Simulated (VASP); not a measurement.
# TePb (Fm-3m) in VASP: elastic constants with PBE

Aim: the elastic constants of TePb with PBE.

Program: VASP 6.6.1. These are calculated values, not measurements. Logs are shortened: lines on timing, memory, paths and dates and some standing lists are left out, and cuts for length are marked.

### Step 1. The cell of the first run

Symmetry: Fm-3m, No. 225, cubic system. Conventional cell: a = 6.569 Å, b = 6.569 Å, c = 6.569 Å, α = 90.00°, β = 90.00°, γ = 90.00°. Within 4.3 Å of Te (site symmetry m-3m) lie 6 Pb at 3.28 Å. Within 4.3 Å of Pb (site symmetry m-3m) lie 6 Te at 3.28 Å.

### Step 2. Elastic constants, PBE

File INCAR:

```
PREC = Accurate
ENCUT = 600
EDIFF = 1E-8
ISMEAR = 0
SIGMA = 0.01
LREAL = False
LASPH = True
NELM = 60
ALGO = Normal
ISIF = 3
LWAVE = False
LCHARG = False
GGA = PE
IBRION = 6
NFREE = 2
POTIM = 0.015
NSW = 1
```

File KPOINTS:

```
regular mesh
0
Gamma
  10 10 10
```

File POSCAR:

```
TePb
1.0
    0.0000000000      3.2846614611      3.2846614611
    3.2846614611      0.0000000000      3.2846614611
    3.2846614611      3.2846614611      0.0000000000
Te Pb
1 1
Direct
    0.5000000000      0.5000000000      0.5000000000
    0.0000000000      0.0000000000      0.0000000000
```

Potentials or basis: VASP PAW PBE potentials, release 64 (Te, Pb_d).

The run is started by

```sh
cat potpaw_PBE.64/Te/POTCAR potpaw_PBE.64/Pb_d/POTCAR > POTCAR
mpirun -np 1 vasp_std > vasp.out
```

OUTCAR:

```text
PREC = Accurate
   ENCUT = 600
   EDIFF = 1E-8
   ISMEAR = 0
   LREAL = False
   LASPH = True
   NELM = 60
   ISIF = 3
   GGA = PE
   IBRION = 6
   NFREE = 2
   POTIM = 0.015
   NSW = 1

 ion  position               nearest neighbor table
   1  0.500  0.500  0.500-   2 3.28   2 3.28   2 3.28   2 3.28   2 3.28   2 3.28
   2  0.000  0.000  0.000-   1 3.28   1 3.28   1 3.28   1 3.28   1 3.28   1 3.28

  LATTYP: Found a face centered cubic cell.
 ALAT       =     6.5693229222

  Lattice vectors:

 A1 = (   0.0000000000,   3.2846614611,   3.2846614611)
 A2 = (   3.2846614611,   0.0000000000,   3.2846614611)
 A3 = (   3.2846614611,   3.2846614611,   0.0000000000)

Analysis of symmetry for initial positions (statically):
=====================================================================
 Subroutine PRICEL returns:
 Original cell was already a primitive cell.

 Routine SETGRP: Setting up the symmetry group for a
 face centered cubic supercell.

 Subroutine GETGRP returns: Found 48 space group operations
 (whereof 48 operations were pure point group operations)
 out of a pool of 48 trial point group operations.

The static configuration has the point symmetry O_h .

Analysis of symmetry for dynamics (positions and initial velocities):
=====================================================================
 Subroutine PRICEL returns:
 Original cell was already a primitive cell.

 Routine SETGRP: Setting up the symmetry group for a
 face centered cubic supercell.

 Subroutine GETGRP returns: Found 48 space group operations
 (whereof 48 operations were pure point group operations)
 out of a pool of 48 trial point group operations.

The dynamic configuration has the point symmetry O_h .

 Subroutine INISYM returns: Found 48 space group operations
 (whereof 48 operations are pure point group operations),
 and found     1 'primitive' translations

----------------------------------------------------------------------------------------

                                     Primitive cell

  volume of cell :      70.8764

  direct lattice vectors                    reciprocal lattice vectors
     0.000000000  3.284661461  3.284661461    -0.152222689  0.152222689  0.152222689
     3.284661461  0.000000000  3.284661461     0.152222689 -0.152222689  0.152222689
     3.284661461  3.284661461  0.000000000     0.152222689  0.152222689 -0.152222689

  length of vectors
     4.645212786  4.645212786  4.645212786     0.263657431  0.263657431  0.263657431

  position of ions in fractional coordinates (direct lattice)
     0.500000000  0.500000000  0.500000000
     0.000000000  0.000000000  0.000000000

  ion indices of the primitive-cell ions
   primitive index   ion index
                 1           1
                 2           2

----------------------------------------------------------------------------------------

 KPOINTS: regular mesh

Automatic generation of k-mesh.
 Grid dimensions read from file:
 generate k-points for:   10   10   10

 Generating k-lattice:

  Cartesian coordinates                     Fractional coordinates (reciprocal lattice)
    -0.015222269  0.015222269  0.015222269     0.100000000  0.000000000  0.000000000
     0.015222269 -0.015222269  0.015222269     0.000000000  0.100000000  0.000000000
[... 115 lines left out ...]
  -------------------------------------------------------------------------------------
  Total       -0.0059864     -0.0059864     -0.0059864     -0.0000000     -0.0000000     -0.0000000
  in kB       -0.1353233     -0.1353233     -0.1353233     -0.0000000     -0.0000000     -0.0000000
  external PRESSURE =      -0.1353233 kB  Pullay stress =       0.0000000 kB
[... 89 lines left out ...]
  FREE ENERGIE OF THE ION-ELECTRON SYSTEM (eV)
  ---------------------------------------------------
  free  energy   TOTEN  =        -7.5176050462 eV

  energy  without entropy=       -7.5176050462  energy(sigma->0) =       -7.51760505

[... ionic steps 4 to 14 ...]

--------------------------------------- Ionic step       15  -------------------------------------------

 number of electron      20.0000002 magnetization

------------------------ aborting loop because EDIFF is reached ----------------------------------------
[... 67 lines left out ...]
--------------------------------------- Ionic step       17  -------------------------------------------

 number of electron      20.0000001 magnetization

 Free energy of the ion-electron system (eV)
  ---------------------------------------------------
  ext. energy  EPLUGINS =         0.00000000
  ---------------------------------------------------
  free energy    TOTEN  =        -7.52304650 eV

  energy without entropy =       -7.52304650  energy(sigma->0) =       -7.52304650

 E-fermi :   5.0541     XC(G=0):  -9.0792

 val. band max:        4.9942407328   @ k =   0.5000   0.0000   0.0000
 cond. band min:       5.8278259361   @ k =   0.5000   0.0000   0.0000
 fundamental gap:      0.8335852033
 Fermi energy:         5.0540940769

 k-point     1 :       0.0000    0.0000    0.0000
  band No.  band energies     occupation
      1     -11.6473      2.00000
      2     -11.6473      2.00000
      3     -11.6417      2.00000
      4     -11.6417      2.00000
      5     -11.6417      2.00000
      6      -6.6194      2.00000
      7      -0.7154      2.00000
      8       3.8391      2.00000
      9       3.8396      2.00000
     10       3.8396      2.00000
     11       9.0198      0.00000
     12       9.0198      0.00000
     13       9.0213      0.00000
     14      10.9106      0.00000
[... 377 lines left out ...]
      1     -11.6805      2.00000
      2     -11.6467      2.00000
      3     -11.6418      2.00000
      4     -11.6259      2.00000
      5     -11.6251      2.00000
      6      -5.4776      2.00000
      7      -2.2746      2.00000
      8       2.1673      2.00000
      9       2.7935      2.00000
     10       2.8432      2.00000
     11       8.8789      0.00000
     12       9.3057      0.00000
     13       9.5245      0.00000
     14       9.7066      0.00000

 [... further k-points ...]

------------------------ aborting loop because EDIFF is reached ----------------------------------------

  FORCE on cell =-STRESS in cart. coord.  units (eV):
  Direction    XX          YY          ZZ          XY          YZ          ZX
  --------------------------------------------------------------------------------------
  -------------------------------------------------------------------------------------
  Total       -0.0027911     -0.0058874     -0.0058874      0.0000000     -0.0000000      0.0000000
  in kB       -0.0630931     -0.1330851     -0.1330851      0.0000000     -0.0000000      0.0000000
  external PRESSURE =      -0.1097544 kB  Pullay stress =       0.0000000 kB
[... 17 lines left out ...]
  FREE ENERGIE OF THE ION-ELECTRON SYSTEM (eV)
  ---------------------------------------------------
  free  energy   TOTEN  =        -7.5230465005 eV

  energy  without entropy=       -7.5230465005  energy(sigma->0) =       -7.52304650

 INTERNAL STRAIN TENSORS FROM STRAINED CELLS
 ============================================

 INTERNAL STRAIN TENSOR FOR ION    1 for displacements in x,y,z  (eV/Angst):
          X           Y           Z          XY          YZ          ZX
  --------------------------------------------------------------------------------
  x     0.00000     0.00000     0.00000    -0.00000     0.00000    -0.00000
  y    -0.00000    -0.00000    -0.00000    -0.00000     0.00000     0.00000
  z     0.00000     0.00000    -0.00000     0.00000    -0.00000     0.00000

 INTERNAL STRAIN TENSORS FROM DISPLACED ATOMS
 ============================================

 INTERNAL STRAIN TENSOR FOR ION    1 for displacements in x,y,z  (eV/Angst):
          X           Y           Z          XY          YZ          ZX
  --------------------------------------------------------------------------------
  x     0.00000     0.00000     0.00000     0.00000     0.00000     0.00000
  y     0.00000     0.00000     0.00000     0.00000     0.00000     0.00000
  z     0.00000     0.00000     0.00000     0.00000     0.00000     0.00000

 INTERNAL STRAIN TENSOR FOR ION    2 for displacements in x,y,z  (eV/Angst):
          X           Y           Z          XY          YZ          ZX
  --------------------------------------------------------------------------------
  x     0.00000     0.00000     0.00000     0.00000     0.00000     0.00000
  y     0.00000     0.00000     0.00000     0.00000     0.00000     0.00000
  z     0.00000     0.00000     0.00000     0.00000     0.00000     0.00000

 Eigenvectors and eigenvalues of the dynamical matrix
 ----------------------------------------------------

   1 f  =    0.741886 THz     4.661405 2PiTHz   24.746639 cm-1     3.068191 meV
             X         Y         Z           dx          dy          dz
      3.284661  3.284661  3.284661    -0.781417    0.000000    0.000000
      0.000000  0.000000  0.000000     0.624010    0.000000    0.000000
[... 21 lines left out ...]
   6 f/i=    0.006300 THz     0.039584 2PiTHz    0.210147 cm-1     0.026055 meV
             X         Y         Z           dx          dy          dz
      3.284661  3.284661  3.284661     0.000000   -0.624010    0.000000
      0.000000  0.000000  0.000000     0.000000   -0.781417    0.000000

--------------------------------------------------------------------------------------------------------

 ELASTIC MODULI CONTR FROM IONIC RELAXATION (kBar)
 Direction    XX          YY          ZZ          XY          YZ          ZX
 --------------------------------------------------------------------------------
 XX           0.0000      0.0000      0.0000      0.0000      0.0000      0.0000
 YY           0.0000      0.0000      0.0000      0.0000      0.0000      0.0000
 ZZ           0.0000      0.0000      0.0000      0.0000      0.0000      0.0000
 XY           0.0000      0.0000      0.0000      0.0000      0.0000      0.0000
 YZ           0.0000      0.0000      0.0000      0.0000      0.0000      0.0000
 ZX           0.0000      0.0000      0.0000      0.0000      0.0000      0.0000
 --------------------------------------------------------------------------------

 TOTAL ELASTIC MODULI (kBar)
 Direction    XX          YY          ZZ          XY          YZ          ZX
 --------------------------------------------------------------------------------
 XX        1049.0045     56.9817     56.9817      0.0000     -0.0000      0.0000
 YY          56.9817   1049.0045     56.9817     -0.0000     -0.0000     -0.0000
 ZZ          56.9817     56.9817   1049.0045     -0.0000     -0.0000      0.0000
 XY           0.0000     -0.0000     -0.0000    142.8540      0.0000      0.0000
 YZ          -0.0000     -0.0000     -0.0000      0.0000    142.8540      0.0000
 ZX           0.0000     -0.0000      0.0000      0.0000      0.0000    142.8540
 --------------------------------------------------------------------------------
```

It took 69 min on 1 thread of AMD EPYC 7R43 (Zen 3), shared host; peak memory 0.66 GiB.

What came out:

| Quantity | Value |
| --- | --- |
| Elastic constants C11, C12, C44 | 105, 6, 14 GPa |
| Voigt bulk modulus | 39 GPa |
| Highest phonon frequency at Γ, LO-TO splitting left out | 25 cm⁻¹ |

Phonon frequencies in cm⁻¹ (negative: imaginary):
```
              q point     frequencies
(0.000, 0.000, 0.000)  0 0 0 25 25 25
```

Elastic tensor in Voigt notation (GPa, in the Cartesian axes of the cell as first typed):
```
105   6   6   0   0   0
  6 105   6   0   0   0
  6   6 105   0   0   0
  0   0   0  14   0   0
  0   0   0   0  14   0
  0   0   0   0   0  14
```

Clamped-ion elastic tensor (GPa):
```
105   6   6   0   0   0
  6 105   6   0   0   0
  6   6 105   0   0   0
  0   0   0  14   0   0
  0   0   0   0  14   0
  0   0   0   0   0  14
```

Caveat: spin-orbit coupling is left out, which moves the levels of the heavy elements.
